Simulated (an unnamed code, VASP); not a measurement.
**AlB2As3 in VASP and in the unnamed code**

```
Al B As
1.0
    -2.25316    2.25316    4.44890
     2.25316   -2.25316    4.44890
     2.25316    2.25316   -4.44890
Al B As
1 2 3
Cartesian
  0.0000 0.0000 0.0000
  0.0000 2.2532 0.0000
  2.2532 0.0000 0.0000
  0.0000 2.2532 2.2244
  2.2532 0.0000 2.2244
  0.0000 0.0000 4.4489
```

Alike in both runs: task relaxation of cell and atoms; functional PBE; k mesh 6 × 6 × 6; occupations gaussian, width 0.1 eV; no spin polarisation.

|  | VASP | unnamed code |
| --- | --- | --- |
| version | VASP 6.6.1 | unnamed code |
| potentials or method | VASP PAW PBE potentials, release 64 (Al, B, As) | scalar-relativistic, plane waves, PAW |
| plane-wave cutoff (eV) | 600 | 420 |
| valence electrons in the cell | 24 | 54 |

|  | VASP | unnamed code | unnamed code less VASP |
| --- | --- | --- | --- |
| gap on the k mesh at the Fermi level, each at its own relaxed structure (eV) | none | none | - |
| relaxed volume (Å³/atom) | 15.15 | 15.09 | -0.060 |
| relaxed length of the cell vector where the two differ most in proportion (Å) | 5.434 | 5.432 | -0.0013 |

A gap of «none» marks a metal or a gap that the smearing closes. VASP's potentials hold 24 valence electrons a cell and the unnamed code's 54, so a difference there can come from the potentials and not from the codes.

Cost of the runs:

- unnamed code: 34 s of wall time on 1 thread of an Arm Neoverse V1, started by `dft run input.yaml --threads 1 --pin off --max-ram 2560MiB --backend cpu --events-out ev --progress --plain --runs-dir out`.

Each run was timed once on a shared host, so it is rough. The unnamed code's time covers its whole relaxation, of 5 steps. The unnamed code was a development build. These times show the scale of the cost.
